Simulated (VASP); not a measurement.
A run of VASP 6.6.1:

File POSCAR:

```
Na4TlP2
1.0
    4.9435920700     -0.0007437400     -0.0008474500
   -2.4724395200      4.2826492400      0.0000809900
   -0.0010054800     -2.8555189400      8.3766887900
Na Tl P
4 1 2
Direct
    0.2202860000      0.4501130000      0.6197330000
    0.7690030000      0.6296130000      0.4076300000
    0.3596470000      0.7991800000      0.2320080000
    0.5676590000      0.0955260000      0.7887420000
    0.9485850000      0.0044690000      0.9870570000
    0.1167770000      0.2444310000      0.2967320000
    0.8793840000      0.8160120000      0.7536010000
```

Contents of INCAR.step1:

```
ALGO     = Normal         # electronic algorithm
EDIFF    = 1E-6           # SCF threshold, eV
ENCUT    = 400            # plane-wave cutoff, eV
GGA_COMPAT= F            
ISIF     = 2              # what is computed and relaxed
ISMEAR   = -1             # smearing method
LASPH    = T              # aspherical terms in the spheres
LCHARG   = T              # write CHGCAR
LORBIT   = 11             # projections on sites
LREAL    = F              # projectors in reciprocal space
LWAVE    = F              # write WAVECAR
NBANDS   = 34             # bands
NEDOS    = 2001           # points of the DOS
NELM     = 120            # most SCF steps
PREC     = Accurate       # precision mode
SIGMA    = 0.1            # smearing width, eV
```

The input KPOINTS.step1:

```
Automatic mesh
0
Gamma
  4 5 2
  0.5 0.5 0
```

INCAR.step2

```
ALGO     = Normal         # electronic algorithm
EDIFF    = 1E-6           # SCF threshold, eV
ENCUT    = 400            # plane-wave cutoff, eV
GGA_COMPAT= F            
ICHARG   = 11             # starting density
ISIF     = 2              # what is computed and relaxed
ISMEAR   = -5             # smearing method
LASPH    = T              # aspherical terms in the spheres
LCHARG   = F              # write CHGCAR
LORBIT   = 10             # projections on sites
LREAL    = F              # projectors in reciprocal space
LWAVE    = F              # write WAVECAR
NBANDS   = 34             # bands
NEDOS    = 2001           # points of the DOS
NELM     = 120            # most SCF steps
PREC     = Accurate       # precision mode
SIGMA    = 0.1            # smearing width, eV
```

File KPOINTS.step2:

```
k-points
0
Gamma
  6 8 3
```

Potentials or basis: VASP PAW LDA potentials, release 64 (Na_pv, Tl_d, P).

Command:

```bash
$ cat potpaw_LDA.64/Na_pv/POTCAR potpaw_LDA.64/Tl_d/POTCAR potpaw_LDA.64/P/POTCAR > POTCAR
$ cp INCAR.step1 INCAR
$ cp KPOINTS.step1 KPOINTS
$ mpirun -np 1 vasp_std > vasp.out
$ cp INCAR.step2 INCAR
$ cp KPOINTS.step2 KPOINTS
$ mpirun -np 1 vasp_std > vasp.out
```

Hardware: 1 thread of Intel Xeon 8481C, with other jobs on the host.

Task: Estimate the wall time of this run.

Result: Run time: 4.5 min on 1 thread of Intel Xeon 8481C (shared host), peak memory 0.36 GiB. Counts: k points 74.
